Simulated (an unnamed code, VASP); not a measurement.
**Two plane-wave programs on BP**

```
B P
1.0
     0.00000    2.24538    2.24538
     2.24538    0.00000    2.24538
     2.24538    2.24538    0.00000
B P
1 1
Direct
  0.00000 0.00000 0.00000
  0.25000 0.25000 0.25000
```

Alike in both runs: functional LDA; k mesh 10 × 10 × 10; occupations gaussian, width 0.02 eV; no spin polarisation.

The unnamed code relaxed the structure, and its values are those at the end. VASP's run is a single point on that final structure, the one shown.

|  | VASP | unnamed code |
| --- | --- | --- |
| version | VASP 6.6.1 | unnamed code |
| potentials or method | VASP PAW LDA potentials, release 64 (B, P), cutoff 500 eV | scalar-relativistic, plane waves, PAW |
| valence electrons in the cell | 8 | 8 |

|  | VASP | unnamed code | unnamed code less VASP |
| --- | --- | --- | --- |
| gap on the k mesh at the Fermi level (eV) | 1.15 | 1.15 | -0.001 |
| least direct gap on the mesh (eV) | 3.43 | 3.43 | -0.003 |
| pressure (GPa) | -0.1 | 0.0 | +0.12 |

LDA's correlation is that of Perdew and Zunger in VASP and of Perdew and Wang (1992) in the unnamed code.

Time and hardware:

|  | unnamed code | VASP |
| --- | --- | --- |
| wall time | 1.6 s | not given |
| run on | 8 threads | 1 core |
| processor | Arm Neoverse V1 | Intel Xeon 6975P-C (Granite Rapids) |
| launch command | `dft run input.yaml --threads 8 --pin off --max-ram 22528MiB --backend cpu --events-out ev --progress --plain --runs-dir out` | `mpirun -np 1 vasp_std > vasp.out` |

Each run was timed once on a host shared with other jobs, which can slow it. The unnamed code's time covers its whole relaxation, of 5 steps. The unnamed code was a development build. These times show the scale of the cost.
